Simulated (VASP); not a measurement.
# TiO (P-6m2) in VASP: a series of runs

The runs below take TiO through single point, with PBEsol.

All numbers are computed with VASP 6.6.1; they aren't measurements. Logs are shortened: lines on timing, memory, paths and dates and some standing lists are left out, and cuts for length are marked.

### 1 The cell of the first run

The structure is hexagonal, space group P-6m2 (No. 187). Conventional cell: a = 3.031 Å, b = 3.031 Å, c = 3.238 Å, α = 90.00°, β = 90.00°, γ = 120.00°. Within 3.1 Å of Ti (site symmetry -6m2) lie 6 O at 2.38 Å and 6 Ti at 3.03 Å. O (site symmetry -6m2) has 6 Ti at 2.38 Å and 6 O at 3.03 Å within 3.1 Å.

### 2 Single point, PBEsol

INCAR reads:

```
ALGO     = Normal         # electronic algorithm
EDIFF    = 1E-7           # SCF threshold, eV
ENCUT    = 520            # plane-wave cutoff, eV
GGA      = PS             # functional
ISIF     = 2              # what is computed and relaxed
ISMEAR   = 1              # smearing method
LASPH    = T              # aspherical terms in the spheres
LCHARG   = T              # write CHGCAR
LELF     = T              # ELF
LREAL    = F              # projectors in reciprocal space
LVHAR    = T            
LWAVE    = F              # write WAVECAR
NBANDS   = 16             # bands
NELM     = 60             # most SCF steps
PREC     = Accurate       # precision mode
SIGMA    = 0.5            # smearing width, eV
```

KPOINTS reads:

```
k-points
0
Gamma
  18 18 14
```

POSCAR reads:

```
TiO
1.0
    3.0309987015      0.0000000000      0.0000000000
   -1.5154993507      2.6249218743      0.0000000000
    0.0000000000      0.0000000000      3.2377000000
Ti O
1 1
Direct
    0.6666666667      0.3333333333      0.0000000000
    0.0000000000      0.0000000000      0.5000000000
```

Potentials or basis: VASP PAW PBE potentials, release 64 (Ti_sv, O).

Started as:

```sh
$ cat potpaw_PBE.64/Ti_sv/POTCAR potpaw_PBE.64/O/POTCAR > POTCAR
$ mpirun -np 1 vasp_std > vasp.out
```

OUTCAR:

```text
EDIFF = 1E-7
   ENCUT = 520
   GGA = PS
   ISIF = 2
   ISMEAR = 1
   LASPH = T
   LREAL = F
   NELM = 60
   PREC = Accurate

 ion  position               nearest neighbor table
   1  0.667  0.333  0.000-   2 2.38   2 2.38   2 2.38   2 2.38   2 2.38   2 2.38
   2  0.000  0.000  0.500-   1 2.38   1 2.38   1 2.38   1 2.38   1 2.38   1 2.38

  LATTYP: Found a hexagonal cell.
 ALAT       =     3.0309987015
 C/A-ratio  =     1.0681957727

  Lattice vectors:

 A1 = (   3.0309987015,   0.0000000000,   0.0000000000)
 A2 = (  -1.5154993507,   2.6249218743,   0.0000000000)
 A3 = (   0.0000000000,   0.0000000000,   3.2377000000)

Analysis of symmetry for initial positions (statically):
=====================================================================
 Subroutine PRICEL returns:
 Original cell was already a primitive cell.

 Routine SETGRP: Setting up the symmetry group for a
 hexagonal supercell.

 Subroutine GETGRP returns: Found 12 space group operations
 (whereof 12 operations were pure point group operations)
 out of a pool of 24 trial point group operations.

The static configuration has the point symmetry D_3h.

Analysis of symmetry for dynamics (positions and initial velocities):
=====================================================================
 Subroutine PRICEL returns:
 Original cell was already a primitive cell.

 Routine SETGRP: Setting up the symmetry group for a
 hexagonal supercell.

 Subroutine GETGRP returns: Found 12 space group operations
 (whereof 12 operations were pure point group operations)
 out of a pool of 24 trial point group operations.

The dynamic configuration has the point symmetry D_3h.

 Subroutine INISYM returns: Found 12 space group operations
 (whereof 12 operations are pure point group operations),
 and found     1 'primitive' translations

----------------------------------------------------------------------------------------

                                     Primitive cell

  volume of cell :      25.7596

  direct lattice vectors                    reciprocal lattice vectors
     3.030998702  0.000000000  0.000000000     0.329924259  0.190481860  0.000000000
    -1.515499351  2.624921874  0.000000000     0.000000000  0.380963719  0.000000000
     0.000000000  0.000000000  3.237700000     0.000000000  0.000000000  0.308861229

  length of vectors
     3.030998702  3.030998701  3.237700000     0.380963719  0.380963719  0.308861229

  position of ions in fractional coordinates (direct lattice)
     0.666666667  0.333333333  0.000000000
     0.000000000  0.000000000  0.500000000

  ion indices of the primitive-cell ions
   primitive index   ion index
                 1           1
                 2           2

----------------------------------------------------------------------------------------

 KPOINTS: k-points

Automatic generation of k-mesh.
 Grid dimensions read from file:
 generate k-points for:   18   18   14

 Generating k-lattice:

  Cartesian coordinates                     Fractional coordinates (reciprocal lattice)
     0.018329125  0.010582326  0.000000000     0.055555556  0.000000000  0.000000000
     0.000000000  0.021164651  0.000000000     0.000000000  0.055555556  0.000000000
     0.000000000  0.000000000  0.022061516     0.000000000  0.000000000  0.071428571

  Length of vectors
     0.021164651  0.021164651  0.022061516

  Shift w.r.t. Gamma in fractional coordinates (k-lattice)
     0.000000000  0.000000000  0.000000000

 Subroutine IBZKPT returns following result:
 ===========================================

 Found    296 irreducible k-points:

 Following reciprocal coordinates:
            Coordinates               Weight
  0.000000  0.000000  0.000000      1.000000
  0.055556 -0.000000  0.000000      6.000000
  0.111111 -0.000000  0.000000      6.000000
  0.166667  0.000000  0.000000      6.000000
  0.222222  0.000000  0.000000      6.000000
  0.277778  0.000000  0.000000      6.000000
[... 16 lines left out ...]
  0.333333  0.111111  0.000000     12.000000
  0.388889  0.111111  0.000000     12.000000
 [... further k-points ...]
   k-points           NKPTS =    296   k-points in BZ     NKDIM =    296   number of bands    NBANDS=     16
   number of dos      NEDOS =    301   number of ions     NIONS =      2
   total plane-waves  NPLWV =  13824
   dimension x,y,z NGX =    24 NGY =   24 NGZ =   24
   dimension x,y,z NGXF=    48 NGYF=   48 NGZF=   48
   ions per type =               1   1
   NGX,Y,Z   is equivalent  to a cutoff of  13.16, 13.16, 12.32 a.u.
   NGXF,Y,Z  is equivalent  to a cutoff of  26.33, 26.33, 24.65 a.u.
 SYSTEM =  unknown system
   PREC   = accura    normal or accurate (medium, high low for compatibility)
   ISTART =      0    job   : 0-new  1-cont  2-samecut
   ICHARG =      2    charge: 1-file 2-atom 10-const
   ISPIN  =      1    spin polarized calculation?
   LNONCOLLINEAR =      F non collinear calculations
   LSORBIT =      F    spin-orbit coupling
   LASPH  =      T    aspherical Exc in radial PAW
   ENCUT  =  520.0 eV  38.22 Ry    6.18 a.u.   5.64  5.64  6.02*2*pi/ulx,y,z
   NELM   =     60;   NELMIN=  2; NELMDL= -5     # of ELM steps
   EDIFF  = 0.1E-06   stopping-criterion for ELM
   LREAL  =      F    real-space projection
   EDIFFG = 0.1E-05   stopping-criterion for IOM
   NSW    =      0    number of steps for IOM
   IBRION =     -1    ionic relax: 0-MD 1-quasi-New 2-CG
   NFREE  =      0    steps in history (QN), initial steepest desc. (CG)
   ISIF   =      2    stress and relaxation
   ISYM   =      2    0-nonsym 1-usesym 2-fastsym
   POTIM  = 0.5000    time-step for ionic-motion
   TEBEG  =    0.0;   TEEND  =   0.0 temperature during run
   PSTRESS=    0.0 pullay stress
   NELECT =      18.0000    total number of electrons
   NUPDOWN=      -1.0000    fix difference up-down
   EMIN   =  10.00;   EMAX   =-10.00  energy-range for DOS
   EFERMI =   0.00;   METHOD = LEGACY
   ISMEAR =     1;   SIGMA  =   0.50  broadening in eV -4-tet -1-fermi 0-gaus
   EFERMI_NEDOS =   21; number of points for ismear=-14 and -15
   IALGO  =     38    algorithm
   IMIX   =      4    mixing-type and parameters
     AMIX     =   0.40;   BMIX     =  1.00
     AMIX_MAG =   1.60;   BMIX_MAG =  1.00
  volume/ion in A,a.u.               =      12.88        86.92
  Fermi-wavevector in a.u.,A,eV,Ry     =   1.452734  2.745269 28.714224  2.110436
  Thomas-Fermi vector in A             =   2.570082
   LORBIT       =      0    0 simple, 1 ext, 2 COOP (PROOUT), +10 PAW based schemes
   GGA     = PS    functional components
   LHFCALC =     F    Hartree Fock is set to
   AEXX    =    0.0000 exact exchange contribution
   IVDW    =     0    specifies the selected vdW correction
   LEPSILON=     F    determine dielectric tensor
   LRPA    =     F    only Hartree local field effects (RPA)
 non-spin polarized calculation
 Methfessel and Paxton  Order N= 1 SIGMA  =   0.50
  energy-cutoff  :      520.00
  volume of cell :       25.76
 maximum number of plane-waves:       721
 NGX is ok and might be reduce to    24
   NGX = 11   NGY = 11   NGZ = 13

 number of electron      18.0000004 magnetization

 Free energy of the ion-electron system (eV)
  ---------------------------------------------------
  ext. energy  EPLUGINS =         0.00000000
  ---------------------------------------------------
  free energy    TOTEN  =       -17.52905642 eV

  energy without entropy =      -17.60063183  energy(sigma->0) =      -17.55291489

 E-fermi :   7.4282     XC(G=0): -11.5500

 val. band max:        7.4040579148   @ k =   0.3333   0.3333   0.0000
 cond. band min:       7.4893029715   @ k =   0.0000   0.0000   0.5000
 fundamental gap:      0.0852450567
 Fermi energy:         7.4282178203

 k-point     1 :       0.0000    0.0000    0.0000
  band No.  band energies     occupation
      1     -50.3645      2.00000
      2     -26.7738      2.00000
      3     -26.4250      2.00000
      4     -26.4250      2.00000
      5     -12.1400      2.00000
      6       2.9771      2.00000
[... 8 lines left out ...]
     15      19.7244      0.00000
     16      21.4289      0.00000

 k-point     2 :       0.0556   -0.0000    0.0000
  band No.  band energies     occupation
      1     -50.3630      2.00000
      2     -26.7723      2.00000
      3     -26.4361      2.00000
      4     -26.4274      2.00000
      5     -12.1180      2.00000
      6       2.9570      2.00000
[... 8 lines left out ...]
     15      19.7252      0.00000
     16      21.3969      0.00000

 k-point     3 :       0.1111   -0.0000    0.0000
  band No.  band energies     occupation
      1     -50.3587      2.00000
      2     -26.7679      2.00000
      3     -26.4681      2.00000
      4     -26.4345      2.00000
      5     -12.0546      2.00000
      6       2.9002      2.00000
[... 8 lines left out ...]
     15      19.7124      0.00000
     16      21.3183      0.00000

 k-point     4 :       0.1667    0.0000    0.0000
  band No.  band energies     occupation
      1     -50.3521      2.00000
      2     -26.7613      2.00000
      3     -26.5168      2.00000
      4     -26.4454      2.00000
      5     -11.9568      2.00000
      6       2.5918      2.00000
[... 8 lines left out ...]
     15      19.6221      0.00000
     16      21.2355      0.00000
[... 324 lines left out ...]
 k-point    22 :       0.2778    0.1111    0.0000
  band No.  band energies     occupation
      1     -50.3251      2.00000
      2     -26.7344      2.00000
      3     -26.6951      2.00000
      4     -26.5071      2.00000
      5     -11.5431      2.00000
      6       1.2436      2.00000
[... 8 lines left out ...]
     15      17.8185      0.00000
     16      20.0780      0.00000

 k-point    23 :       0.3333    0.1111    0.0000
  band No.  band energies     occupation
      1     -50.3188      2.00000
      2     -26.7356      2.00000
      3     -26.7281      2.00000
      4     -26.5210      2.00000
      5     -11.4443      2.00000
      6       0.9877      2.00000
[... 8 lines left out ...]
     15      16.9826     -0.00000
     16      19.9532      0.00000

 k-point    24 :       0.3889    0.1111    0.0000
  band No.  band energies     occupation
      1     -50.3147      2.00000
      2     -26.7620      2.00000
      3     -26.7241      2.00000
      4     -26.5301      2.00000
      5     -11.3790      2.00000
      6       0.8277      2.00000
[... 8 lines left out ...]
     15      16.2786     -0.00000
     16      19.8639      0.00000

 [... further k-points ...]

------------------------ aborting loop because EDIFF is reached ----------------------------------------

  FORCE on cell =-STRESS in cart. coord.  units (eV):
  Direction    XX          YY          ZZ          XY          YZ          ZX
  --------------------------------------------------------------------------------------
  -------------------------------------------------------------------------------------
  Total       -5.4949703     -5.4949703     -8.6553739     -0.0000000      0.0000000     -0.0000000
  in kB     -341.7725651   -341.7725651   -538.3412725     -0.0000000      0.0000000     -0.0000000
  external PRESSURE =    -407.2954676 kB  Pullay stress =       0.0000000 kB

 VOLUME and BASIS-vectors are now :
 -----------------------------------------------------------------------------
  energy-cutoff  :      520.00
  volume of cell :       25.76
      direct lattice vectors                 reciprocal lattice vectors
     3.030998702  0.000000000  0.000000000     0.329924259  0.190481860  0.000000000
    -1.515499351  2.624921874  0.000000000     0.000000000  0.380963719  0.000000000
     0.000000000  0.000000000  3.237700000     0.000000000  0.000000000  0.308861229

 POSITION                                       TOTAL-FORCE (eV/Angst)
 -----------------------------------------------------------------------------------
      1.51550      0.87497      0.00000        -0.000000      0.000000      0.000000
      0.00000      0.00000      1.61885         0.000000     -0.000000      0.000000
 -----------------------------------------------------------------------------------
    total drift:                               -0.000000      0.000000      0.000000

  FREE ENERGIE OF THE ION-ELECTRON SYSTEM (eV)
  ---------------------------------------------------
  free  energy   TOTEN  =       -17.5290564240 eV

  energy  without entropy=      -17.6006318322  energy(sigma->0) =      -17.55291489
```

Wall time 47 s (1 thread of Intel Xeon 6975P-C (Granite Rapids), shared host); peak memory 0.23 GiB.

What came out:

```yaml
Free_energy: -17.5291 eV
Pressure: -40.7 GPa
```

Caveat: the cell stands under tension; so wide a smearing shifts energies and pressures; the PAW data sets were made with another functional, which shifts forces and pressure a little; semilocal functionals often make such compounds metallic where correlation or magnetic order opens a gap, which also shifts bond lengths.

### 3 Single point, PBEsol

INCAR reads:

```
SYSTEM = TiO
  ALGO = Normal
  EDIFF = 1E-6
  ENCUT = 520
  GGA = PS
  ISIF = 2
  ISMEAR = 1
  LASPH = .TRUE.
  LCHARG = .FALSE.
  LREAL = .FALSE.
  LWAVE = .FALSE.
  NBANDS = 16
  NELM = 80
  PREC = Accurate
  SIGMA = 0.2
```

KPOINTS reads:

```
k-points
0
G
  18 18 14
  0 0 0
```

POSCAR is that of step 2.

Potentials or basis: VASP PAW PBE potentials, release 64 (Ti_sv, O).

Started as:

```sh
$ cat potpaw_PBE.64/Ti_sv/POTCAR potpaw_PBE.64/O/POTCAR > POTCAR
$ mpirun -np 1 vasp_std > vasp.out
```

Wall time 37 s (1 thread of Intel Xeon 6975P-C (Granite Rapids), shared host); peak memory 0.23 GiB.

It converged, with:

* Free energy: -17.5512 eV
* Pressure: -40.3 GPa

Stress tensor (GPa, compression positive):
```
-33.63   0.00   0.00
  0.00 -33.63   0.00
  0.00   0.00 -53.65
```

Levels at points of the mesh, in eV from the Fermi level:
| k point | band 7 | band 8 | band 9 | band 10 | band 11 | band 12 |
| --- | --- | --- | --- | --- | --- | --- |
| (0.00, 0.00, 0.00) | -3.90 | -3.90 | -2.44 | 0.46 | 0.93 | 0.93 |
| (0.50, 0.00, 0.00) | -5.09 | -3.92 | -1.71 | 1.02 | 1.40 | 1.75 |
| (0.00, 0.00, 0.50) | -3.67 | -3.67 | -0.01 | 0.01 | 0.01 | 1.46 |
| (0.50, 0.00, 0.50) | -6.08 | -4.63 | -0.87 | 0.86 | 1.79 | 2.07 |

Caveat: the cell stands under tension; the PAW data sets were made with another functional, which shifts forces and pressure a little; semilocal functionals often make such compounds metallic where correlation or magnetic order opens a gap, which also shifts bond lengths.
